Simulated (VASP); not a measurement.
Here is a VASP 6.6.1 calculation.

The input INCAR:

```
PREC = Accurate
ENCUT = 520
EDIFF = 1E-6
ISMEAR = -1
SIGMA = 0.03
LREAL = False
LASPH = True
NELM = 60
ALGO = Normal
ISIF = 2
LWAVE = False
LCHARG = False
GGA = PE
NBANDS = 13
```

The input KPOINTS:

```
Automatic mesh
0
Gamma
  16 16 16
```

File POSCAR:

```
Mo
1.0
   -1.5904810176      1.5904810176      1.5904810176
    1.5904810176     -1.5904810176      1.5904810176
    1.5904810176      1.5904810176     -1.5904810176
Mo
1
Direct
    0.0000000000      0.0000000000      0.0000000000
```

Potentials or basis: VASP PAW PBE potentials, release 64 (Mo_sv).

Command:

```sh
$ cat potpaw_PBE.64/Mo_sv/POTCAR > POTCAR
$ mpirun -np 1 vasp_std > vasp.out
```

Problem. What does it give for the band gap on the k mesh?

Solution. Zero (band 7 reaches 15.95 eV, above the bottom of band 8 at 10.83 eV).

Problem. Estimate the pressure.

Solution. -4.5 GPa.

Time and hardware: the PBE single point behind this needed 12 s of wall time on one MPI rank of Intel Xeon Platinum 8488C (Sapphire Rapids). The host was shared with other jobs.
